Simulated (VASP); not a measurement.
Write the native input for VASP 6.6.1 that does the following.

- Task: relaxation of shape and atoms at fixed volume
- Functional: PBE
- Dispersion: D3(BJ)
- Potentials or basis: VASP PAW PBE potentials, release 64 (Sn_d, Se)
- Cutoff: 500 eV
- k mesh: 12 × 12 × 6
- Occupations: gaussian, width 0.02 eV
- Spin: no spin polarisation
- Dipole correction: no
- Further INCAR settings: ALGO = Normal; EDIFF = 1e-07; IBRION = 2; EDIFFG = -0.01; NSW = 50; ISIF = 4

The structure of SnSe2 lies in POSCAR:

```
SnSe2
1.0
    3.8891216585      0.0000000000      0.0000000000
   -1.9445608292      3.3680781547      0.0000000000
    0.0000000000      0.0000000000      6.2083915548
Sn Se
1 2
Direct
    0.0000000000      0.0000000000      0.0000000000
    0.3333333333      0.6666666667      0.2590551765
    0.6666666667      0.3333333333      0.7409448235
```

These files were run (other wordings do the same):

INCAR

```
ALGO     = Normal         # electronic algorithm
EDIFF    = 1E-7           # SCF threshold, eV
EDIFFG   = -0.01          # ionic threshold
ENCUT    = 500            # plane-wave cutoff, eV
GGA      = PE             # functional
GGA_COMPAT= False        
IBRION   = 2              # ionic algorithm
ISIF     = 4              # what is computed and relaxed
ISMEAR   = 0              # smearing method
IVDW     = 12             # dispersion correction
LASPH    = True           # aspherical terms in the spheres
LCHARG   = False          # write CHGCAR
LREAL    = False          # projectors in reciprocal space
LWAVE    = False          # write WAVECAR
NELM     = 120            # most SCF steps
NELMIN   = 4            
NSW      = 50             # ionic steps
PREC     = Accurate       # precision mode
SIGMA    = 0.02           # smearing width, eV
```

KPOINTS

```
k-points
0
Gamma
  12 12 6
```

Potentials or basis: VASP PAW PBE potentials, release 64 (Sn_d, Se).

The run is started by

```console
$ cat potpaw_PBE.64/Sn_d/POTCAR potpaw_PBE.64/Se/POTCAR > POTCAR
$ mpirun -np 1 vasp_std > vasp.out
```

Results of the run:

```yaml
Energy_gained_by_relaxing: 2.6 meV/atom
Ionic_steps: 6
Pressure_after_relaxing: -1.2 GPa
Largest_force_after_relaxing: 0.005 eV/Å
Band_gap_on_the_k_mesh: 0.63 eV (least direct gap 1.04 eV)
Dispersion_energy_per_atom: -0.342 eV
```

Caveat: semilocal functionals underestimate gaps, and a narrow one can read as zero; spin-orbit coupling is left out, which moves the levels of the heavy elements.

It took 10 min on 1 thread of Oxide Virtual Turin-like Processor, with other jobs on the host, peak memory 0.26 GiB.
